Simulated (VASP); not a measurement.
H: electric field gradients with PBE

H:

```
H
1.0
     1.93230    0.02898    0.02898
    -0.94105    1.65893    0.01061
     0.02857    0.02857    1.90471
H
2
Cartesian
  0.0239 1.1228 0.4929
  0.9959 0.5937 1.4514
```

This cell differs from its parent crystal: equal xy, yz and zx shear strains of +3 %.

- Program: VASP 6.6.1
- Task: electric field gradients
- Functional: PBE
- Potentials or basis: VASP PAW PBE potentials, release 64 (H_h)
- Cutoff: 1000 eV
- k mesh: 17 × 17 × 9
- Occupations: fermi-dirac, width 0.05 eV
- Spin: no spin polarisation
- Dipole correction: no
- Further INCAR settings: ALGO = Normal; EDIFF = 1e-08; NBANDS = 8

```
Pressure                                : 0.0 GPa
Largest force                           : 0.038 eV/Å
Band gap on the k mesh                  : zero (bands 1 and 2 overlap by 8.00 eV)
Largest electric field gradient by atom : H -0.17 V/Å²
```

Forces on the atoms (eV/Å):
```
H    0.036 -0.007 -0.010
H   -0.036  0.007  0.010
```

Stress tensor (GPa, compression positive):
```
-0.92 -0.30  3.92
-0.30 -0.81  3.61
 3.92  3.61  1.62
```

Levels at points of the mesh, in eV from the Fermi level:
```tsv
k point	band 1	band 2	band 3	band 4
(0.00, 0.00, 0.00)	-16.22	16.70	28.12	36.03
```

Run time: 2.6 min on 1 thread of AMD EPYC 7R43 64-Core Processor (Zen 3), with other jobs on the host, peak memory 0.19 GiB.

Caveat: the k points lie up to 0.37 Å⁻¹ apart, too coarse for converged energies and pressures of a metal; the cell differs from its parent crystal (equal xy, yz and zx shear strains of +3 %); the nearest neighbours stand farther apart than a usual bond; without QUAD_EFG the Cq values of the log hold for a quadrupole moment of 1 mb, not for the nuclei.
